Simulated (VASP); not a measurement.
# LiBr: elastic constants with PBEsol

Crystal: LiBr.

```xyz
2
Lattice="0.0000 2.4637 2.4637 2.4637 0.0000 2.4637 2.4637 2.4637 0.0000" Properties=species:S:1:pos:R:3 pbc="T T T"
Li    0.0000    0.0000    0.0000
Br    2.4637    2.4637    2.4637
```

```
Program                   : VASP 6.6.1
Task                      : elastic constants
Functional                : PBEsol
Potentials or basis       : VASP PAW PBE potentials, release 64 (Li_sv, Br)
Cutoff                    : 750 eV
k mesh                    : 8 × 8 × 8
Occupations               : gaussian, width 0.01 eV
Spin                      : no spin polarisation
Dipole correction         : no
Ions in elastic constants : relaxed
Further INCAR settings    : ALGO = Normal; EDIFF = 1e-08; NBANDS = 12; IBRION = 6; POTIM = 0.015; NSW = 1; ISIF = 3
```

The elastic constants C11, C12, C44 are 178, 42, 36 GPa and the voigt bulk modulus is 87 GPa. The highest phonon frequency at Γ, LO-TO splitting left out is 352 cm⁻¹.

Phonon frequencies in cm⁻¹ (negative: imaginary):
```
              q point        frequencies
(0.000, 0.000, 0.000)  0 0 0 352 352 352
```

Elastic tensor in Voigt notation (GPa, in the Cartesian axes of the cell as first typed):
```
178  42  42   0   0   0
 42 178  42   0   0   0
 42  42 178   0   0   0
  0   0   0  36   0   0
  0   0   0   0  36   0
  0   0   0   0   0  36
```

Clamped-ion elastic tensor (GPa):
```
178  42  42   0   0   0
 42 178  42   0   0   0
 42  42 178   0   0   0
  0   0   0  36   0   0
  0   0   0   0  36   0
  0   0   0   0   0  36
```

It took 4.2 min on 1 thread of Intel(R) Xeon(R) Platinum 8559C (Emerald Rapids), on a shared host, peak memory 0.29 GiB.

On the elastic constants: the cell is under a pressure of 15.0 GPa, the mean of the first three numbers on the first "in kB" line of OUTCAR. By the convention of its IBRION = 6 tables, VASP leaves the pressure out of the nine constants of the upper-left block (C11, C12, …, C33). The slopes of stress against strain, which give the moduli and decide stability, include it. So 15.0 GPa was added to those nine, and the others, such as C44, are unchanged. That makes C11 178 GPa in place of 163, and the Voigt bulk modulus 87 GPa in place of 72.

Caveat: the cell is under stress, which shifts elastic constants; the PAW data sets were made with another functional, which shifts forces and pressure a little.
